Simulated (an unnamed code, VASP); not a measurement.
**AlN in VASP and in the unnamed code**

```
CELL_PARAMETERS angstrom
3.13024 0.00000 0.00000
-1.56512 2.71087 0.00000
0.00000 0.00000 28.13937
ATOMIC_POSITIONS crystal
N 0.33333 0.66667 0.26653
N 0.66667 0.33333 0.35569
N 0.33333 0.66667 0.44486
N 0.66667 0.33333 0.53402
N 0.33333 0.66667 0.62318
N 0.66667 0.33333 0.71235
Al 0.66667 0.33333 0.28765
Al 0.33333 0.66667 0.37682
Al 0.66667 0.33333 0.46598
Al 0.33333 0.66667 0.55514
Al 0.66667 0.33333 0.64431
Al 0.33333 0.66667 0.73347
```

Alike in both runs: task single point; functional PBE; k mesh 9 × 9 × 1; occupations gaussian, width 0.05 eV; no spin polarisation.

|  | VASP | unnamed code |
| --- | --- | --- |
| version | VASP 6.6.1 | unnamed code |
| potentials or method | VASP PAW PBE potentials, release 64 (N, Al) | scalar-relativistic, plane waves, PAW |
| plane-wave cutoff (eV) | 520 | 420 |
| valence electrons in the cell | 48 | 48 |

```csv
,VASP,unnamed code,unnamed code less VASP
gap on the k mesh at the Fermi level (eV),none,none,-
rms of the force components (eV/Å),0.574,0.574,+0.0002
"work function, face that differs most (eV)",4.40,4.40,-0.002
```

A gap of «none» marks a metal or a gap that the smearing closes. The unnamed code's warnings: xc potential rough in thin density.

Time and hardware:

|  | VASP | unnamed code |
| --- | --- | --- |
| wall time | not given | 7.1 s |
| run on | 1 core | 1 thread |
| processor | AMD EPYC 9R45 (Zen 5) | virtual AMD Turin (Zen 5) |
| launch command | `mpirun -np 1 vasp_std > vasp.out` | `dft run input.yaml --threads 1 --pin off --max-ram 2560MiB --backend cpu --events-out ev --progress --plain --runs-dir out` |

Each time is that of a single run on a shared host, so it is rough. A time includes anything else that the run computed. The unnamed code was a development build.
